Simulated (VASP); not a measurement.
A run of VASP 6.6.1 is set up as follows.

INCAR

```
SYSTEM = SrTiO3
PREC     = Accurate       ! precision mode
ENCUT    = 600            ! plane-wave cutoff, eV
EDIFF    = 1E-7           ! SCF threshold, eV
ISMEAR   = 0              ! smearing method
SIGMA    = 0.02           ! smearing width, eV
LREAL    = .False.        ! projectors in reciprocal space
LASPH    = .True.         ! aspherical terms in the spheres
NELM     = 120            ! most SCF steps
ALGO     = Normal         ! electronic algorithm
ISIF     = 3              ! what is computed and relaxed
LWAVE    = .False.        ! write WAVECAR
LCHARG   = .False.        ! write CHGCAR
GGA      = CA             ! functional
IBRION   = 2              ! ionic algorithm
NSW      = 100            ! ionic steps
EDIFFG   = -0.002         ! ionic threshold
GGA_COMPAT= .False.      
NELMIN   = 4
```

KPOINTS

```
regular mesh
0
Gamma
  8 8 8
  0 0 0
```

The input POSCAR:

```
SrTiO3
1.0
    3.9000000000      0.0000000000      0.0000000000
    0.0000000000      3.9000000000      0.0000000000
    0.0000000000      0.0000000000      3.9000000000
Sr Ti O
1 1 3
Direct
    0.0000000000      0.0000000000      0.0000000000
    0.5000000000      0.5000000000      0.5000000000
    0.5000000000      0.5000000000      0.0000000000
    0.0000000000      0.5000000000      0.5000000000
    0.5000000000      0.0000000000      0.5000000000
```

Potentials or basis: VASP PAW LDA potentials, release 64 (Sr_sv, Ti_sv, O).

Launch:

```bash
$ cat potpaw_LDA.64/Sr_sv/POTCAR potpaw_LDA.64/Ti_sv/POTCAR potpaw_LDA.64/O/POTCAR > POTCAR
$ mpirun -np 1 vasp_std > vasp.out
```

Estimate the space group after relaxing (to 0.1 Å).

Pm-3m (No. 221).

Estimate the band gap on the k mesh.

1.81 eV (least direct gap 2.15 eV).

Predict the relaxed volume.

11.50 Å³/atom.

Predict the relaxed cell.

a = 3.859 Å, b = 3.859 Å, c = 3.859 Å, α = 90.00°, β = 90.00°, γ = 90.00°.

Final structure:
```
CELL_PARAMETERS angstrom
3.85949 0.00000 0.00000
0.00000 3.85949 0.00000
0.00000 0.00000 3.85949
ATOMIC_POSITIONS crystal
Sr 0.00000 0.00000 0.00000
Ti 0.50000 0.50000 0.50000
O 0.50000 0.50000 0.00000
O 0.00000 0.50000 0.50000
O 0.50000 0.00000 0.50000
```

A k mesh can miss the band edges.

The LDA cell relaxation behind this (5 atoms in its input) needed 3.6 min (wall time) on one MPI rank of Intel Xeon 8481C. The host was shared, so the time is rough.
